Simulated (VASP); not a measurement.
NbSiAu, 12 atoms in the cell. The typed cell holds 12 atoms: a = 6.712 Å, b = 3.945 Å, c = 7.589 Å, α = 88.97°, β = 89.65°, γ = 90.11°. 

* Program: VASP 6.6.1
* Task: single point
* Functional: PBE
* Potentials or basis: VASP PAW PBE potentials, release 64 (Au, Si, Nb_sv)
* Cutoff: 520 eV
* k mesh: 3 × 5 × 3
* Occupations: fermi-dirac, width 0.1 eV
* Spin: no spin polarisation
* Dipole correction: no
* Further INCAR settings: ALGO = Fast; EDIFF = 1e-07; NBANDS = 68

Potentials or basis: VASP PAW PBE potentials, release 64 (Au, Si, Nb_sv).

Command:

```bash
$ cat potpaw_PBE.64/Au/POTCAR potpaw_PBE.64/Si/POTCAR potpaw_PBE.64/Nb_sv/POTCAR > POTCAR
$ mpirun -np 1 vasp_std > vasp.out
```

Hardware: 1 thread of Intel(R) Xeon(R) Platinum 8488C (Sapphire Rapids), on a shared host.

Question: How long does it take, and how much memory?

Answer: Wall time 23 min on 1 thread of Intel(R) Xeon(R) Platinum 8488C (Sapphire Rapids), with other jobs on the host, peak memory 0.45 GiB. Counts: scf iterations 49, k points 23.
